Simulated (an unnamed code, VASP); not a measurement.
## One calculation of FeO, two programs

Contents of INCAR:

```
SYSTEM = FeO
ALGO = Normal ; EDIFF = 1E-6
ENCUT = 1340 ; GGA = PS
GGA_COMPAT = .FALSE. ; ISIF = 2
ISMEAR = 0 ; ISPIN = 2
LASPH = .TRUE. ; LCHARG = .FALSE.
LDAU = .TRUE. ; LDAUJ = 0 0
LDAUL = 2 -1 ; LDAUPRINT = 1
LDAUTYPE = 2 ; LDAUU = 5 0
LMAXMIX = 4 ; LORBIT = 11
LREAL = .FALSE. ; LWAVE = .FALSE.
MAGMOM = 3.9 0.25 ; NBANDS = 22
NELM = 200 ; PREC = Accurate
SIGMA = 0.05
```

KPOINTS

```
k-points
0
G
  8 8 8
  0 0 0
```

The input POSCAR:

```
FeO
1.0
    0.0000000000      2.1554001600      2.1554001600
    2.1554001600      0.0000000000      2.1554001600
    2.1554001600      2.1554001600      0.0000000000
Fe O
1 1
Direct
    0.0000000000      0.0000000000      0.0000000000
    0.5000000000      0.5000000000      0.5000000000
```

Input for the unnamed code:

```yaml
crystal:
  lattice:
    - [0.0, 2.15540016, 2.15540016]
    - [2.15540016, 0.0, 2.15540016]
    - [2.15540016, 2.15540016, 0.0]
  atoms:
    - { symbol: Fe, position: [0.0, 0.0, 0.0], spin: 5.0 }
    - { symbol: O, position: [0.5, 0.5, 0.5] }
basis:
  ecutwfc: 420
  ecutrho_ratio: 4
kpoints:
  mp_grid: { grid: [8, 8, 8] }
hamiltonian:
  xc: pbesol
  hubbard:
    sites:
      - { site: 0, l: d, u_eff: 5.0, starting_ns: [{ spin: up, occupation_matrix: s0up }, { spin: down, occupation_matrix: s0down }] }
    occupation_matrices:
      s0up:
        matrix:
          - [0.97, 0.0, 0.0, 0.0, 0.0]
          - [0.0, 0.97, 0.0, 0.0, 0.0]
          - [0.0, 0.0, 0.97, 0.0, 0.0]
          - [0.0, 0.0, 0.0, 0.97, 0.0]
          - [0.0, 0.0, 0.0, 0.0, 0.97]
      s0down:
        matrix:
          - [0.02, 0.0, 0.0, 0.0, 0.0]
          - [0.0, 0.02, 0.0, 0.0, 0.0]
          - [0.0, 0.0, 0.02, 0.0, 0.0]
          - [0.0, 0.0, 0.0, 0.02, 0.0]
          - [0.0, 0.0, 0.0, 0.0, 0.02]
    ns_hold: { iters: 5 }
scf:
  occupations: { method: gaussian, width: 0.05 }
  lower_state_search: "off"
  max_iter: 150
output:
  forces: true
  stress: true
  eigenvalues: true
  populations: true
  hubbard: { sites: [{ site: 0, l: d }] }
magnetization:
  spin_polarized: true
```

Alike in both runs: task single point; functional PBEsol; k mesh 8 × 8 × 8; occupations gaussian, width 0.05 eV; collinear spin; Hubbard terms Fe d U = 5.0 eV.

```csv
,VASP,unnamed code
version,VASP 6.6.1,unnamed code
potentials or method,"VASP PAW PBE potentials, release 64 (Fe_sv, O_h)","scalar-relativistic, plane waves, PAW"
plane-wave cutoff (eV),1340,420
valence electrons in the cell,22,22
```

The unnamed code gave:

| Property | Result |
| --- | --- |
| gap on the k mesh at the Fermi level (eV) | none |
| pressure (GPa) | -4.5 |
| net moment per atom (μB) | 2.00 |
| size of the moment on the site where the two differ most (μB) | 3.54 |

Estimate VASP's values.

gap on the k mesh at the Fermi level (eV): none; pressure (GPa): -7.3; net moment per atom (μB): 2.00; size of the moment on the site where the two differ most (μB): 3.69.

VASP's potentials were made for PBE, not for PBEsol. Site moments also hang on the region over which each program counts them. The programs project onto different local orbitals, so the same U acts differently, and such runs can settle in different states. A gap of «none» marks a metal or a gap that the smearing closes. The unnamed code's warnings: filled band counts differ across k points.

Run times:

- unnamed code: 3.5 s of wall time on 2 threads of an Arm Neoverse N1, started by `dft run input.yaml --threads 2 --pin off --max-ram 3072MiB --backend cpu --events-out ev --progress --plain --runs-dir out`.

Each time is that of a single run on a shared host, so it is rough. A time includes anything else that the run computed. The unnamed code was a development build. These times show the scale of the cost.
